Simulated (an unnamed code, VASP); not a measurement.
Two plane-wave programs on ZnS

Contents of POSCAR:

```
ZnS
1.0
    0.0000000000      2.7749084084      2.7749084084
    2.7749084084      0.0000000000      2.7749084084
    2.7749084084      2.7749084084      0.0000000000
Zn S
1 1
Direct
    0.0000000000      0.0000000000      0.0000000000
    0.2500000000      0.2500000000      0.2500000000
```

INCAR.step1

```
SYSTEM = ZnS
  PREC = Accurate
  ENCUT = 520
  EDIFF = 1E-5
  ISMEAR = 0
  SIGMA = 0.01
  LREAL = .False.
  LASPH = .True.
  NELM = 100
  ALGO = Normal
  ISIF = 2
  LWAVE = .True.
  LCHARG = .False.
  GGA = PE
  NBANDS = 16
```

INCAR.step2

```
SYSTEM = ZnS
  PREC = Accurate
  ENCUT = 520
  EDIFF = 1E-6
  ISMEAR = 0
  SIGMA = 0.01
  LREAL = .False.
  LASPH = .True.
  NELM = 100
  ALGO = Normal
  ISIF = 2
  LWAVE = .False.
  LCHARG = .False.
  GGA = PE
  LHFCALC = .True.
  HFSCREEN = 0.2079
  PRECFOCK = Normal
  ISTART = 1
  NBANDS = 16
```

File KPOINTS:

```
regular mesh
0
Gamma
  6 6 6
  0 0 0
```

Input for the unnamed code:

```yaml
crystal:
  lattice:
    - [0.0, 2.7749084084, 2.7749084084]
    - [2.7749084084, 0.0, 2.7749084084]
    - [2.7749084084, 2.7749084084, 0.0]
  atoms:
    - { symbol: Zn, position: [0.0, 0.0, 0.0] }
    - { symbol: S, position: [0.25, 0.25, 0.25] }
kpoints:
  mp_grid: { grid: [6, 6, 6] }
  band_path:
    path:
      - [0.0, 0.0, 0.0]
      - [-0.5, -0.5, 0.0]
      - [-0.375, -0.375, 0.25]
      - [-0.375, 0.0, 0.375]
      - [0.0, 0.0, 0.5]
      - [-0.5, -0.25, 0.25]
    npoints: 1
hamiltonian:
  xc: hse06
scf:
  occupations: { method: fixed }
  n_extra_bands: 4
output:
  forces: true
  stress: true
  eigenvalues: true
```

Change from the starting cell: hydrostatic strain +3.0%.

Alike in both runs: task single point; functional HSE06; k mesh 6 × 6 × 6; no spin polarisation.

|  | VASP | unnamed code |
| --- | --- | --- |
| version | VASP 6.6.1 | unnamed code |
| potentials or method | VASP PAW PBE potentials, release 64 (Zn, S) | plane waves, PAW |
| plane-wave cutoff (eV) | 520 | 420 |
| occupations | gaussian, width 0.01 eV | fixed |
| valence electrons in the cell | 18 | 18 |

VASP gave:

| Property | Result |
| --- | --- |
| gap on the k mesh at the Fermi level (eV) | 2.95 |
| pressure (GPa) | -4.4 |

Which values does the unnamed code return?

gap on the k mesh at the Fermi level (eV): 2.96; pressure (GPa): -4.4.

The unnamed code's warnings: stress exchange threshold loose, stress scf threshold loose.

Cost of the runs:

|  | unnamed code | VASP |
| --- | --- | --- |
| wall time | 77 s | not given |
| run on | 4 threads | 1 core |
| processor | Intel Xeon at 2.5 GHz (Skylake/Cascade Lake) | Intel Xeon 8259CL |
| launch command | `dft run input.yaml --threads 4 --pin off --max-ram 4608MiB --backend cpu --events-out ev --progress --plain --runs-dir out` | `mpirun -np 1 vasp_std > vasp.out` |

Each run was timed once on a shared host, so it is rough. A run may also have computed things that aren't shown. The unnamed code was a development build. These times show the scale of the cost.
